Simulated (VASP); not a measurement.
A run of VASP 6.6.1:

File INCAR:

```
SYSTEM = BaTiO3
PREC = Accurate
ENCUT = 600
EDIFF = 1E-6
ISMEAR = 0
SIGMA = 0.02
LREAL = .False.
LASPH = .True.
NELM = 120
ALGO = Normal
ISIF = 2
LWAVE = .False.
LCHARG = .True.
GGA = CA
LELF = .True.
LVHAR = .True.
NBANDS = 28
GGA_COMPAT = .False.
```

File KPOINTS:

```
regular mesh
0
Gamma
  8 8 8
  0 0 0
```

The input POSCAR:

```
BaTiO3
1.0
    3.9349000000      0.0000000000      0.0000000000
    0.0000000000      3.9349000000      0.0000000000
    0.0000000000      0.0000000000      3.9349000000
Ba Ti O
1 1 3
Direct
    0.0000000000      0.0000000000      0.0000000000
    0.5000000000      0.5000000000      0.5000000000
    0.5000000000      0.5000000000      0.0000000000
    0.5000000000      0.0000000000      0.5000000000
    0.0000000000      0.5000000000      0.5000000000
```

Potentials or basis: VASP PAW LDA potentials, release 64 (Ba_sv, Ti_sv, O).

Launch:

```console
$ cat potpaw_LDA.64/Ba_sv/POTCAR potpaw_LDA.64/Ti_sv/POTCAR potpaw_LDA.64/O/POTCAR > POTCAR
$ mpirun -np 1 vasp_std > vasp.out
```

Hardware: 1 thread of Intel Xeon 8481C, with other jobs on the host.

Problem. How long does it take, and how much memory?

Solution. Run time: 43 s on 1 thread of Intel Xeon 8481C, on a shared host, peak memory 0.2 GiB. Counts: scf iterations 14, k points 35.
